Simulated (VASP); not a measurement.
Input of a VASP 6.6.1 run:

The input INCAR:

```
SYSTEM = ThH
ALGO = Fast
EDIFF = 1E-6
ENCUT = 520
GGA = PE
ISIF = 2
ISMEAR = 0
LASPH = .True.
LCHARG = .False.
LREAL = .False.
LWAVE = .False.
NBANDS = 14
NELM = 100
PREC = Accurate
SIGMA = 0.05
```

Contents of KPOINTS:

```
k-points
0
Gamma
  12 12 12
  0 0 0
```

The input POSCAR:

```
ThH
1.0
    0.0000000000      2.6728843357      2.6728843357
    2.6728843357      0.0000000000      2.6728843357
    2.6728843357      2.6728843357      0.0000000000
Th H
1 1
Direct
    0.5000000000      0.5000000000      0.5000000000
    0.0000000000      0.0000000000      0.0000000000
```

Potentials or basis: VASP PAW PBE potentials, release 64 (Th, H).

Launch:

```console
$ cat potpaw_PBE.64/Th/POTCAR potpaw_PBE.64/H/POTCAR > POTCAR
$ mpirun -np 1 vasp_std > vasp.out
```

Estimate the pressure.

-6.2 GPa.

Estimate the band gap on the k mesh.

zero (an odd number of electrons rules out a gap without spin polarisation).

Caveat: the cell stands under tension; spin-orbit coupling is left out, which moves the levels of the heavy elements; an odd number of electrons without spin polarisation forces a metal; a magnetic or distorted state may lie lower.

Run time: the PBE single point behind this (2 atoms in its input) took 40 s on one MPI rank of Intel Xeon 6975P-C (Granite Rapids). The host was shared with other jobs, which can slow a run.
